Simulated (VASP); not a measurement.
Input of a VASP 6.6.1 run:

Contents of INCAR:

```
SYSTEM = W
PREC     = Accurate       ! precision mode
ENCUT    = 500            ! plane-wave cutoff, eV
EDIFF    = 1E-6           ! SCF threshold, eV
ISMEAR   = -1             ! smearing method
SIGMA    = 0.05           ! smearing width, eV
LREAL    = .FALSE.        ! projectors in reciprocal space
LASPH    = .TRUE.         ! aspherical terms in the spheres
NELM     = 200            ! most SCF steps
ALGO     = Normal         ! electronic algorithm
ISIF     = 2              ! what is computed and relaxed
LWAVE    = .FALSE.        ! write WAVECAR
LCHARG   = .FALSE.        ! write CHGCAR
LMAXMIX  = 4              ! l up to which the mixer works
LDAU     = .TRUE.         ! DFT+U
LDAUTYPE = 2            
LDAUL    = 2              ! shell
LDAUU    = 3              ! U, eV
LDAUJ    = 0            
LDAUPRINT= 1            
GGA      = PS             ! functional
NBANDS   = 13             ! bands
GGA_COMPAT= .FALSE.
```

The input KPOINTS:

```
regular mesh
0
G
  18 18 18
  0 0 0
```

The input POSCAR:

```
W
1.0
    0.0000000000      1.7750078266      1.7750078266
    1.7750078266      0.0000000000      1.7750078266
    1.7750078266      1.7750078266      0.0000000000
W
1
Direct
    0.0000000000      0.0000000000      0.0000000000
```

Potentials or basis: VASP PAW PBE potentials, release 64 (W_sv).

The run is started by

```bash
$ cat potpaw_PBE.64/W_sv/POTCAR > POTCAR
$ mpirun -np 1 vasp_std > vasp.out
```

Task: What does it give for the band gap on the k mesh?

Result: Zero (bands 7 and 8 overlap by 7.91 eV).

Task: Estimate the pressure.

Result: 228.9 GPa.

Eigenvalues of the final occupation matrices:
```tsv
site	spin	trace	eigenvalues
site 1 d	1	2.13	0.36 0.36 0.47 0.47 0.47
site 1 d	2	2.13	0.36 0.36 0.47 0.47 0.47
```

Caveat: the cell stands under pressure; the PAW data sets were made with another functional, which shifts forces and pressure a little; spin-orbit coupling is left out, which moves the levels of the heavy elements; U without spin polarisation on a metal has little footing; the U is typed as a test and isn't derived for this compound.

The PBEsol+U single point behind this took 24 s of wall time on one MPI rank of Intel Xeon (Emerald Rapids). The host was shared, so the time is rough.
